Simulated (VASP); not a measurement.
# KZnF3 (Pm-3m) in VASP: further runs, part 3 of 3

VASP 6.6.1. The steps go on from the part before.

### Step 5. Single point, PBE (13.64 Å³/atom)

This run uses another cell than the first one, of 13.64 Å³/atom.

Input file INCAR:

```
SYSTEM = KZnF3
PREC     = Accurate       ! precision mode
ENCUT    = 600            ! plane-wave cutoff, eV
EDIFF    = 1E-6           ! SCF threshold, eV
ISMEAR   = 0              ! smearing method
SIGMA    = 0.01           ! smearing width, eV
LREAL    = .False.        ! projectors in reciprocal space
LASPH    = .True.         ! aspherical terms in the spheres
NELM     = 120            ! most SCF steps
ALGO     = Normal         ! electronic algorithm
ISIF     = 2              ! what is computed and relaxed
LWAVE    = .False.        ! write WAVECAR
LCHARG   = .False.        ! write CHGCAR
GGA      = PE             ! functional
NBANDS   = 29             ! bands
GGA_COMPAT= .False.
```

Input file KPOINTS:

```
Automatic mesh
0
Gamma
  6 6 6
  0 0 0
```

Input file POSCAR:

```
KZnF3
1.0
    4.0858645018      0.0000000000      0.0000000000
    0.0000000000      4.0858645018      0.0000000000
    0.0000000000      0.0000000000      4.0858645018
K Zn F
1 1 3
Direct
    0.0000000000      0.0000000000      0.0000000000
    0.5000000000      0.5000000000      0.5000000000
    0.5000000000      0.5000000000      0.0000000000
    0.0000000000      0.5000000000      0.5000000000
    0.5000000000      0.0000000000      0.5000000000
```

Potentials or basis: VASP PAW PBE potentials, release 64 (K_sv, Zn, F).

Launch:

```bash
> cat potpaw_PBE.64/K_sv/POTCAR potpaw_PBE.64/Zn/POTCAR potpaw_PBE.64/F/POTCAR > POTCAR
> mpirun -np 1 vasp_std > vasp.out
```

OUTCAR:

```text
SYSTEM = KZnF3
   PREC = Accurate
   ENCUT = 600
   EDIFF = 1E-6
   ISMEAR = 0
   LREAL = .False.
   LASPH = .True.
   NELM = 120
   ISIF = 2
   GGA = PE

 ion  position               nearest neighbor table
   1  0.000  0.000  0.000-
   2  0.500  0.500  0.500-   3 2.04   4 2.04   5 2.04   3 2.04   5 2.04   4 2.04
   3  0.500  0.500  0.000-   2 2.04   2 2.04
   4  0.000  0.500  0.500-   2 2.04   2 2.04
   5  0.500  0.000  0.500-   2 2.04   2 2.04

  LATTYP: Found a simple cubic cell.
 ALAT       =     4.0858645018

  Lattice vectors:

 A1 = (   4.0858645018,   0.0000000000,   0.0000000000)
 A2 = (   0.0000000000,   4.0858645018,   0.0000000000)
 A3 = (   0.0000000000,   0.0000000000,   4.0858645018)

Analysis of symmetry for initial positions (statically):
=====================================================================
 Subroutine PRICEL returns:
 Original cell was already a primitive cell.

 Routine SETGRP: Setting up the symmetry group for a
 simple cubic supercell.

 Subroutine GETGRP returns: Found 48 space group operations
 (whereof 48 operations were pure point group operations)
 out of a pool of 48 trial point group operations.

The static configuration has the point symmetry O_h .

Analysis of symmetry for dynamics (positions and initial velocities):
=====================================================================
 Subroutine PRICEL returns:
 Original cell was already a primitive cell.

 Routine SETGRP: Setting up the symmetry group for a
 simple cubic supercell.

 Subroutine GETGRP returns: Found 48 space group operations
 (whereof 48 operations were pure point group operations)
 out of a pool of 48 trial point group operations.

The dynamic configuration has the point symmetry O_h .

 Subroutine INISYM returns: Found 48 space group operations
 (whereof 48 operations are pure point group operations),
 and found     1 'primitive' translations

----------------------------------------------------------------------------------------

                                     Primitive cell

  volume of cell :      68.2106

  direct lattice vectors                    reciprocal lattice vectors
     4.085864502  0.000000000  0.000000000     0.244746246  0.000000000  0.000000000
     0.000000000  4.085864502  0.000000000     0.000000000  0.244746246  0.000000000
     0.000000000  0.000000000  4.085864502     0.000000000  0.000000000  0.244746246

  length of vectors
     4.085864502  4.085864502  4.085864502     0.244746246  0.244746246  0.244746246

  position of ions in fractional coordinates (direct lattice)
     0.000000000  0.000000000  0.000000000
     0.500000000  0.500000000  0.500000000
     0.500000000  0.500000000  0.000000000
     0.000000000  0.500000000  0.500000000
     0.500000000  0.000000000  0.500000000

  ion indices of the primitive-cell ions
   primitive index   ion index
                 1           1
                 2           2
                 3           3
                 4           4
                 5           5

----------------------------------------------------------------------------------------

 KPOINTS: Automatic mesh

Automatic generation of k-mesh.
 Grid dimensions read from file:
 generate k-points for:    6    6    6

 Generating k-lattice:

  Cartesian coordinates                     Fractional coordinates (reciprocal lattice)
     0.040791041  0.000000000  0.000000000     0.166666667  0.000000000  0.000000000
     0.000000000  0.040791041  0.000000000     0.000000000  0.166666667  0.000000000
     0.000000000  0.000000000  0.040791041     0.000000000  0.000000000  0.166666667

  Length of vectors
     0.040791041  0.040791041  0.040791041

  Shift w.r.t. Gamma in fractional coordinates (k-lattice)
     0.000000000  0.000000000  0.000000000

 Subroutine IBZKPT returns following result:
 ===========================================

 Found     20 irreducible k-points:

 Following reciprocal coordinates:
            Coordinates               Weight
  0.000000  0.000000  0.000000      1.000000
  0.166667  0.000000  0.000000      6.000000
  0.333333  0.000000  0.000000      6.000000
  0.500000  0.000000  0.000000      3.000000
  0.166667  0.166667  0.000000     12.000000
  0.333333  0.166667  0.000000     24.000000
[... 12 lines left out ...]
  0.500000  0.500000  0.333333      6.000000
  0.500000  0.500000  0.500000      1.000000
   k-points           NKPTS =     20   k-points in BZ     NKDIM =     20   number of bands    NBANDS=     29
   number of dos      NEDOS =    301   number of ions     NIONS =      5
   total plane-waves  NPLWV =  46656
   dimension x,y,z NGX =    36 NGY =   36 NGZ =   36
   dimension x,y,z NGXF=    72 NGYF=   72 NGZF=   72
   ions per type =               1   1   3
   NGX,Y,Z   is equivalent  to a cutoff of  14.65, 14.65, 14.65 a.u.
   NGXF,Y,Z  is equivalent  to a cutoff of  29.30, 29.30, 29.30 a.u.
 SYSTEM =  KZnF3
   PREC   = accura    normal or accurate (medium, high low for compatibility)
   ISTART =      0    job   : 0-new  1-cont  2-samecut
   ICHARG =      2    charge: 1-file 2-atom 10-const
   ISPIN  =      1    spin polarized calculation?
   LNONCOLLINEAR =      F non collinear calculations
   LSORBIT =      F    spin-orbit coupling
   LASPH  =      T    aspherical Exc in radial PAW
   ENCUT  =  600.0 eV  44.10 Ry    6.64 a.u.   8.16  8.16  8.16*2*pi/ulx,y,z
   NELM   =    120;   NELMIN=  2; NELMDL= -5     # of ELM steps
   EDIFF  = 0.1E-05   stopping-criterion for ELM
   LREAL  =      F    real-space projection
   EDIFFG = 0.1E-04   stopping-criterion for IOM
   NSW    =      0    number of steps for IOM
   IBRION =     -1    ionic relax: 0-MD 1-quasi-New 2-CG
   NFREE  =      0    steps in history (QN), initial steepest desc. (CG)
   ISIF   =      2    stress and relaxation
   ISYM   =      2    0-nonsym 1-usesym 2-fastsym
   POTIM  = 0.5000    time-step for ionic-motion
   TEBEG  =    0.0;   TEEND  =   0.0 temperature during run
   PSTRESS=    0.0 pullay stress
   NELECT =      42.0000    total number of electrons
   NUPDOWN=      -1.0000    fix difference up-down
   EMIN   =  10.00;   EMAX   =-10.00  energy-range for DOS
   EFERMI =   0.00;   METHOD = LEGACY
   ISMEAR =     0;   SIGMA  =   0.01  broadening in eV -4-tet -1-fermi 0-gaus
   EFERMI_NEDOS =   21; number of points for ismear=-14 and -15
   IALGO  =     38    algorithm
   IMIX   =      4    mixing-type and parameters
     AMIX     =   0.40;   BMIX     =  1.00
     AMIX_MAG =   1.60;   BMIX_MAG =  1.00
  volume/ion in A,a.u.               =      13.64        92.06
  Fermi-wavevector in a.u.,A,eV,Ry     =   1.392753  2.631921 26.392033  1.939760
  Thomas-Fermi vector in A             =   2.516465
   LORBIT       =      0    0 simple, 1 ext, 2 COOP (PROOUT), +10 PAW based schemes
   GGA     = PE    functional components
   LHFCALC =     F    Hartree Fock is set to
   AEXX    =    0.0000 exact exchange contribution
   IVDW    =     0    specifies the selected vdW correction
   LEPSILON=     F    determine dielectric tensor
   LRPA    =     F    only Hartree local field effects (RPA)
 non-spin polarized calculation
 Gauss-broadening in eV      SIGMA  =   0.01
  energy-cutoff  :      600.00
  volume of cell :       68.21
 maximum number of plane-waves:      2301
 NGX is ok and might be reduce to    36

 number of electron      41.9999953 magnetization

 Free energy of the ion-electron system (eV)
  ---------------------------------------------------
  ext. energy  EPLUGINS =         0.00000000
  ---------------------------------------------------
  free energy    TOTEN  =       -20.31566255 eV

  energy without entropy =      -20.31566255  energy(sigma->0) =      -20.31566255

 E-fermi :  -0.8804     XC(G=0):  -9.7430

 val. band max:       -1.0278413389   @ k =   0.5000   0.5000   0.5000
 cond. band min:       2.6996855163   @ k =   0.0000   0.0000   0.0000
 fundamental gap:      3.7275268551
 Fermi energy:        -0.8804324596

 k-point     1 :       0.0000    0.0000    0.0000
  band No.  band energies     occupation
      1     -28.0321      2.00000
      2     -22.4196      2.00000
      3     -21.8281      2.00000
      4     -21.8281      2.00000
      5     -11.5149      2.00000
      6     -11.5149      2.00000
[... 629 lines left out ...]
     28      11.5315      0.00000
     29      12.3658      0.00000

------------------------ aborting loop because EDIFF is reached ----------------------------------------

  FORCE on cell =-STRESS in cart. coord.  units (eV):
  Direction    XX          YY          ZZ          XY          YZ          ZX
  --------------------------------------------------------------------------------------
  -------------------------------------------------------------------------------------
  Total        1.0574004      1.0574004      1.0574004      0.0000000     -0.0000000      0.0000000
  in kB       24.8369441     24.8369441     24.8369441      0.0000000     -0.0000000      0.0000000
  external PRESSURE =      24.8369441 kB  Pullay stress =       0.0000000 kB

 VOLUME and BASIS-vectors are now :
 -----------------------------------------------------------------------------
  energy-cutoff  :      600.00
  volume of cell :       68.21
      direct lattice vectors                 reciprocal lattice vectors
     4.085864502  0.000000000  0.000000000     0.244746246  0.000000000  0.000000000
     0.000000000  4.085864502  0.000000000     0.000000000  0.244746246  0.000000000
     0.000000000  0.000000000  4.085864502     0.000000000  0.000000000  0.244746246

 POSITION                                       TOTAL-FORCE (eV/Angst)
 -----------------------------------------------------------------------------------
      0.00000      0.00000      0.00000         0.000000      0.000000      0.000000
      2.04293      2.04293      2.04293         0.000000      0.000000      0.000000
      2.04293      2.04293      0.00000         0.000000      0.000000      0.000000
      0.00000      2.04293      2.04293         0.000000      0.000000      0.000000
      2.04293      0.00000      2.04293         0.000000      0.000000      0.000000
 -----------------------------------------------------------------------------------
    total drift:                                0.000000      0.000000      0.000000

  FREE ENERGIE OF THE ION-ELECTRON SYSTEM (eV)
  ---------------------------------------------------
  free  energy   TOTEN  =       -20.3156625514 eV

  energy  without entropy=      -20.3156625514  energy(sigma->0) =      -20.31566255
```

Run time: 36 s. Hardware: 1 thread of Intel Xeon 8481C, shared host; peak memory 0.23 GiB.

What came out:

```yaml
Free_energy: -20.3157 eV
Pressure: 2.5 GPa
Band_gap_on_the_k_mesh: 3.73 eV (least direct gap 5.43 eV)
```

Levels at points of the mesh, in eV from the valence-band top:
```
           k point  band 17  band 18  band 19  band 20  band 21  band 22  band 23  band 24  band 25  band 26
(0.00, 0.00, 0.00)    -1.89    -1.89    -1.70    -1.70    -1.70     3.73     8.81     8.81     9.34    11.10
(0.50, 0.00, 0.00)    -1.86    -1.86    -1.59    -1.59    -1.56     6.43     8.28     9.73    11.09    11.09
(0.50, 0.50, 0.00)    -1.98    -1.68    -1.68    -1.36     0.00     7.92    10.07    10.07    10.14    11.46
(0.50, 0.50, 0.50)    -1.34    -1.34    -1.34     0.00     0.00     8.46     8.46     8.46    10.01    12.18
```

A k mesh can miss the band edges. Expect the measured gap to be larger: semilocal functionals such as PBE lack the derivative discontinuity.

### Step 6. The runs side by side

| cell | gap on the mesh (eV) | pressure (GPa) |
| --- | --- | --- |
| a = 4.168 Å, 5 atoms | 3.58 | -1.8 |
| a = 4.043 Å, 5 atoms | 3.81 | 5.3 |
| a = 4.209 Å, 5 atoms | 3.51 | -3.5 |
| a = 4.086 Å, 5 atoms | 3.73 | 2.5 |

Alike in all rows: task single point; level PBE; potentials or basis VASP PAW PBE potentials, release 64 (K_sv, Zn, F); no spin polarisation; k mesh 6 × 6 × 6; cutoff (eV) 600; smearing gaussian 0.01 eV.

Caveats: the cell stands under pressure (at least some runs); the cell stands under tension (at least some runs).

Total energies depend on the potentials used, so only differences within one code and one set of settings carry meaning.
